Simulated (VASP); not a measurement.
# Ag in VASP: single point with PBE

Aim: the single point of Ag with PBE.

Everything below comes from runs of VASP 6.6.1. Logs are shortened: lines on timing, memory, paths and dates and some standing lists are left out, and cuts for length are marked.

## Step 1: The cell of the first run

The typed cell holds 2 atoms: a = 2.933 Å, b = 2.933 Å, c = 5.079 Å, α = 73.22°, β = 73.22°, γ = 60.00°.

## Step 2: Single point, PBE

The input, INCAR:

```
SYSTEM = Ag
PREC = Accurate ; ENCUT = 500
EDIFF = 1E-6 ; ISMEAR = 0
SIGMA = 0.15 ; LREAL = .False.
LASPH = .True. ; NELM = 120
ALGO = Normal ; ISIF = 2
LWAVE = .False. ; LCHARG = .False.
GGA = PE ; NBANDS = 18
GGA_COMPAT = .False.
```

The input, KPOINTS:

```
regular mesh
0
Gamma
  12 12 14
  0 0 0
```

The input, POSCAR:

```
Ag
1.0
    0.0000000000     -2.0735956994     -2.0735956994
   -2.0735956994      0.0000000000     -2.0735956994
    2.0735956994      2.0735956994     -4.1471913988
Ag
2
Direct
    0.5003336275      0.4994264952      0.5000550338
   -0.0003336275      0.0005735048     -0.0000550338
```

Potentials or basis: VASP PAW PBE potentials, release 64 (Ag).

Started as:

```sh
$ cat potpaw_PBE.64/Ag/POTCAR > POTCAR
$ mpirun -np 1 vasp_std > vasp.out
```

OUTCAR:

```text
SYSTEM = Ag
   PREC = Accurate
   ENCUT = 500
   EDIFF = 1E-6
   ISMEAR = 0
   LREAL = .False.
   LASPH = .True.
   NELM = 120
   ISIF = 2
   GGA = PE

 ion  position               nearest neighbor table
   1  0.500  0.499  0.500-   2 2.93   2 2.93   2 2.93   2 2.93   2 2.93   2 2.93
   2  1.000  0.001  1.000-   1 2.93   1 2.93   1 2.93   1 2.93   1 2.93   1 2.93

  LATTYP: Found a trigonal (rhomboedric) cell.
 ALAT       =     5.0792513964
 COS(alpha) =     0.8333333333

  Lattice vectors:

 A1 = (   2.0735956994,   4.1471913988,  -2.0735956994)
 A2 = (   4.1471913988,   2.0735956994,  -2.0735956994)
 A3 = (   2.0735956994,   2.0735956994,  -4.1471913988)

Analysis of symmetry for initial positions (statically):
=====================================================================
 Subroutine PRICEL returns:
 Original cell was already a primitive cell.

 Routine SETGRP: Setting up the symmetry group for a
 trigonal (rhombohedral) supercell.

 Subroutine GETGRP returns: Found  2 space group operations
 (whereof  1 operations were pure point group operations)
 out of a pool of 12 trial point group operations.

The static configuration has the point symmetry C_1 .
 The point group associated with its full space group is S_2 .

Analysis of symmetry for dynamics (positions and initial velocities):
=====================================================================
 Subroutine PRICEL returns:
 Original cell was already a primitive cell.

 Routine SETGRP: Setting up the symmetry group for a
 trigonal (rhombohedral) supercell.

 Subroutine GETGRP returns: Found  2 space group operations
 (whereof  1 operations were pure point group operations)
 out of a pool of 12 trial point group operations.

The dynamic configuration has the point symmetry C_1 .
 The point group associated with its full space group is S_2 .

 Subroutine INISYM returns: Found  2 space group operations
 (whereof  1 operations are pure point group operations),
 and found     1 'primitive' translations

----------------------------------------------------------------------------------------

                                     Primitive cell

  volume of cell :      35.6642

  direct lattice vectors                    reciprocal lattice vectors
     0.000000000 -2.073595699 -2.073595699     0.120563522 -0.361690565 -0.120563522
    -2.073595699  0.000000000 -2.073595699    -0.361690565  0.120563522 -0.120563522
     2.073595699  2.073595699 -4.147191399     0.120563522  0.120563522 -0.120563522

  length of vectors
     2.932507161  2.932507161  5.079251396     0.399863965  0.399863965  0.208822145

  position of ions in fractional coordinates (direct lattice)
     0.500333627  0.499426495  0.500055034
     0.999666373  0.000573505  0.999944966

  ion indices of the primitive-cell ions
   primitive index   ion index
                 1           1
                 2           2

----------------------------------------------------------------------------------------

 KPOINTS: regular mesh

Automatic generation of k-mesh.
 Grid dimensions read from file:
 generate k-points for:   12   12   14

 Generating k-lattice:

  Cartesian coordinates                     Fractional coordinates (reciprocal lattice)
     0.010046960 -0.030140880 -0.010046960     0.083333333  0.000000000 -0.000000000
    -0.030140880  0.010046960 -0.010046960     0.000000000  0.083333333 -0.000000000
     0.008611680  0.008611680 -0.008611680     0.000000000  0.000000000  0.071428571

  Length of vectors
     0.033321997  0.033321997  0.014915868

  Shift w.r.t. Gamma in fractional coordinates (k-lattice)
     0.000000000  0.000000000  0.000000000

 -----------------------------------------------------------------------------
|                                                                             |
|           W    W    AA    RRRRR   N    N  II  N    N   GGGG   !!!           |
|           W    W   A  A   R    R  NN   N  II  NN   N  G    G  !!!           |
|           W    W  A    A  R    R  N N  N  II  N N  N  G       !!!           |
|           W WW W  AAAAAA  RRRRR   N  N N  II  N  N N  G  GGG   !            |
|           WW  WW  A    A  R   R   N   NN  II  N   NN  G    G                |
|           W    W  A    A  R    R  N    N  II  N    N   GGGG   !!!           |
|                                                                             |
|     Your reciprocal lattice and k-lattice belong to different lattice       |
|     classes:                                                                |
|                                                                             |
|        The reciprocal lattice is rhombohedral (trigonal),                   |
|        whereas your k-lattice is base-centered monoclinic.                  |
|                                                                             |
|     Results are often still useful ...                                      |
|                                                                             |
 -----------------------------------------------------------------------------

 WARNING: IBZKPT: internal override: KBLOWUP is changed to .FALSE.
      ... skipping the blow-up phase ...

 Subroutine IBZKPT returns following result:
 ===========================================

 Found   1012 irreducible k-points:

 Following reciprocal coordinates:
            Coordinates               Weight
  0.000000  0.000000  0.000000      1.000000
  0.083333  0.000000  0.000000      2.000000
  0.166667  0.000000  0.000000      2.000000
  0.250000  0.000000  0.000000      2.000000
  0.333333  0.000000  0.000000      2.000000
  0.416667  0.000000  0.000000      2.000000
[... 16 lines left out ...]
  0.250000  0.166667  0.000000      2.000000
  0.333333  0.166667  0.000000      2.000000
 [... further k-points ...]
   k-points           NKPTS =   1012   k-points in BZ     NKDIM =   1012   number of bands    NBANDS=     18
   number of dos      NEDOS =    301   number of ions     NIONS =      2
   total plane-waves  NPLWV =  23040
   dimension x,y,z NGX =    24 NGY =   24 NGZ =   40
   dimension x,y,z NGXF=    48 NGYF=   48 NGZF=   80
   ions per type =               2
   NGX,Y,Z   is equivalent  to a cutoff of  13.61, 13.61, 13.09 a.u.
   NGXF,Y,Z  is equivalent  to a cutoff of  27.21, 27.21, 26.18 a.u.
 SYSTEM =  Ag
   PREC   = accura    normal or accurate (medium, high low for compatibility)
   ISTART =      0    job   : 0-new  1-cont  2-samecut
   ICHARG =      2    charge: 1-file 2-atom 10-const
   ISPIN  =      1    spin polarized calculation?
   LNONCOLLINEAR =      F non collinear calculations
   LSORBIT =      F    spin-orbit coupling
   LASPH  =      T    aspherical Exc in radial PAW
   ENCUT  =  500.0 eV  36.75 Ry    6.06 a.u.   5.35  5.35  9.26*2*pi/ulx,y,z
   NELM   =    120;   NELMIN=  2; NELMDL= -5     # of ELM steps
   EDIFF  = 0.1E-05   stopping-criterion for ELM
   LREAL  =      F    real-space projection
   EDIFFG = 0.1E-04   stopping-criterion for IOM
   NSW    =      0    number of steps for IOM
   IBRION =     -1    ionic relax: 0-MD 1-quasi-New 2-CG
   NFREE  =      0    steps in history (QN), initial steepest desc. (CG)
   ISIF   =      2    stress and relaxation
   ISYM   =      2    0-nonsym 1-usesym 2-fastsym
   POTIM  = 0.5000    time-step for ionic-motion
   TEBEG  =    0.0;   TEEND  =   0.0 temperature during run
   PSTRESS=    0.0 pullay stress
   NELECT =      22.0000    total number of electrons
   NUPDOWN=      -1.0000    fix difference up-down
   EMIN   =  10.00;   EMAX   =-10.00  energy-range for DOS
   EFERMI =   0.00;   METHOD = LEGACY
   ISMEAR =     0;   SIGMA  =   0.15  broadening in eV -4-tet -1-fermi 0-gaus
   EFERMI_NEDOS =   21; number of points for ismear=-14 and -15
   IALGO  =     38    algorithm
   IMIX   =      4    mixing-type and parameters
     AMIX     =   0.40;   BMIX     =  1.00
     AMIX_MAG =   1.60;   BMIX_MAG =  1.00
  volume/ion in A,a.u.               =      17.83       120.34
  Fermi-wavevector in a.u.,A,eV,Ry     =   1.393601  2.633523 26.424181  1.942123
  Thomas-Fermi vector in A             =   2.517231
   LORBIT       =      0    0 simple, 1 ext, 2 COOP (PROOUT), +10 PAW based schemes
   GGA     = PE    functional components
   LHFCALC =     F    Hartree Fock is set to
   AEXX    =    0.0000 exact exchange contribution
   IVDW    =     0    specifies the selected vdW correction
   LEPSILON=     F    determine dielectric tensor
   LRPA    =     F    only Hartree local field effects (RPA)
 non-spin polarized calculation
 Gauss-broadening in eV      SIGMA  =   0.15
  energy-cutoff  :      500.00
  volume of cell :       35.66
 maximum number of plane-waves:       925
 NGX is ok and might be reduce to    24

 number of electron      21.9999995 magnetization

 Free energy of the ion-electron system (eV)
  ---------------------------------------------------
  ext. energy  EPLUGINS =         0.00000000
  ---------------------------------------------------
  free energy    TOTEN  =        -5.43539655 eV

  energy without entropy =       -5.42884740  energy(sigma->0) =       -5.43212198

 E-fermi :   7.8020     XC(G=0): -11.9438

 val. band max:        7.8015651177   @ k =   0.0833  -0.0833   0.1429
 cond. band min:       7.8117828642   @ k =   0.0833  -0.2500   0.2857
 fundamental gap:      0.0102177465
 Fermi energy:         7.8019617697

 k-point     1 :       0.0000    0.0000    0.0000
  band No.  band energies     occupation
      1       0.3786      2.00000
      2       1.7005      2.00000
      3       3.1582      2.00000
      4       3.1584      2.00000
      5       3.1729      2.00000
      6       3.1756      2.00000
[... 10 lines left out ...]
     17      25.2318      0.00000
     18      27.0571      0.00000

 k-point     2 :       0.0833    0.0000    0.0000
  band No.  band energies     occupation
      1       0.5698      2.00000
      2       1.8152      2.00000
      3       3.0934      2.00000
      4       3.1171      2.00000
      5       3.2320      2.00000
      6       3.2371      2.00000
[... 10 lines left out ...]
     17      24.7332      0.00000
     18      25.8199      0.00000

 k-point     3 :       0.1667    0.0000    0.0000
  band No.  band energies     occupation
      1       1.1058      2.00000
      2       2.1089      2.00000
      3       2.9431      2.00000
      4       2.9679      2.00000
      5       3.3900      2.00000
      6       3.3927      2.00000
[... 10 lines left out ...]
     17      23.9040      0.00000
     18      24.4449      0.00000

 k-point     4 :       0.2500    0.0000    0.0000
  band No.  band energies     occupation
      1       1.8058      2.00000
      2       2.3496      2.00000
      3       2.8186      2.00000
      4       2.8812      2.00000
      5       3.4411      2.00000
      6       3.4594      2.00000
[... 10 lines left out ...]
     17      24.0900      0.00000
     18      24.1188      0.00000

 k-point     5 :       0.3333    0.0000    0.0000
  band No.  band energies     occupation
      1       2.1787      2.00000
      2       2.2922      2.00000
      3       2.8308      2.00000
      4       2.8439      2.00000
      5       3.3565      2.00000
      6       3.4047      2.00000
[... 10 lines left out ...]
     17      22.7206      0.00000
     18      23.2700      0.00000

 k-point     6 :       0.4167    0.0000    0.0000
  band No.  band energies     occupation
      1       2.1663      2.00000
      2       2.1883      2.00000
      3       2.6882      2.00000
      4       2.7717      2.00000
      5       3.4977      2.00000
      6       3.5988      2.00000
[... 307 lines left out ...]
 k-point    21 :       0.0833    0.1667    0.0000
  band No.  band energies     occupation
      1       0.9651      2.00000
      2       2.0262      2.00000
      3       2.9762      2.00000
      4       3.0216      2.00000
      5       3.3321      2.00000
      6       3.3517      2.00000
[... 10 lines left out ...]
     17      24.2587      0.00000
     18      25.1170      0.00000

 k-point    22 :       0.1667    0.1667    0.0000
  band No.  band energies     occupation
      1       1.1457      2.00000
      2       2.0743      2.00000
      3       2.9472      2.00000
      4       3.0873      2.00000
      5       3.3367      2.00000
      6       3.3380      2.00000
[... 10 lines left out ...]
     17      23.8942      0.00000
     18      24.5635      0.00000

 k-point    23 :       0.2500    0.1667    0.0000
  band No.  band energies     occupation
      1       1.5927      2.00000
      2       2.2560      2.00000
      3       2.8179      2.00000
      4       3.0217      2.00000
      5       3.4177      2.00000
      6       3.4327      2.00000
[... 10 lines left out ...]
     17      23.8248      0.00000
     18      25.4690      0.00000

 k-point    24 :       0.3333    0.1667    0.0000
  band No.  band energies     occupation
      1       2.1356      2.00000
      2       2.5247      2.00000
      3       2.6721      2.00000
      4       2.8725      2.00000
      5       3.1499      2.00000
      6       3.3266      2.00000
[... 10 lines left out ...]
     17      21.7110      0.00000
     18      25.1728      0.00000

 [... further k-points ...]

------------------------ aborting loop because EDIFF is reached ----------------------------------------

  FORCE on cell =-STRESS in cart. coord.  units (eV):
  Direction    XX          YY          ZZ          XY          YZ          ZX
  --------------------------------------------------------------------------------------
  -------------------------------------------------------------------------------------
  Total       -0.0030962     -0.0030808      0.0254067     -0.0858426      0.0706582      0.0706505
  in kB       -0.1390951     -0.1383999      1.1413722     -3.8563917      3.1742498      3.1739027
  external PRESSURE =       0.2879591 kB  Pullay stress =       0.0000000 kB

 VOLUME and BASIS-vectors are now :
 -----------------------------------------------------------------------------
  energy-cutoff  :      500.00
  volume of cell :       35.66
      direct lattice vectors                 reciprocal lattice vectors
     0.000000000 -2.073595699 -2.073595699     0.120563522 -0.361690565 -0.120563522
    -2.073595699  0.000000000 -2.073595699    -0.361690565  0.120563522 -0.120563522
     2.073595699  2.073595699 -4.147191399     0.120563522  0.120563522 -0.120563522

 POSITION                                       TOTAL-FORCE (eV/Angst)
 -----------------------------------------------------------------------------------
      0.00130     -0.00058     -4.14692        -0.003808     -0.000041      0.000658
      2.07229      0.00058     -6.22106         0.003808      0.000041     -0.000658
 -----------------------------------------------------------------------------------
    total drift:                                0.000000      0.000000     -0.000000

  FREE ENERGIE OF THE ION-ELECTRON SYSTEM (eV)
  ---------------------------------------------------
  free  energy   TOTEN  =        -5.4353965545 eV

  energy  without entropy=       -5.4288474014  energy(sigma->0) =       -5.43212198
```

Wall time 7 min (1 thread of Oxide Virtual Turin-like, shared host); peak memory 0.54 GiB.

What came out:

- Free energy: -5.4354 eV
- Pressure: 0.0 GPa
- Largest force: 0.004 eV/Å
- Band gap on the k mesh: zero (bands 11 and 12 overlap by 6.79 eV)

Forces on the atoms (eV/Å):
```
Ag  -0.004  0.000  0.001
Ag   0.004  0.000 -0.001
```

Stress tensor (GPa, compression positive):
```
-0.01 -0.39  0.32
-0.39 -0.01  0.32
 0.32  0.32  0.11
```
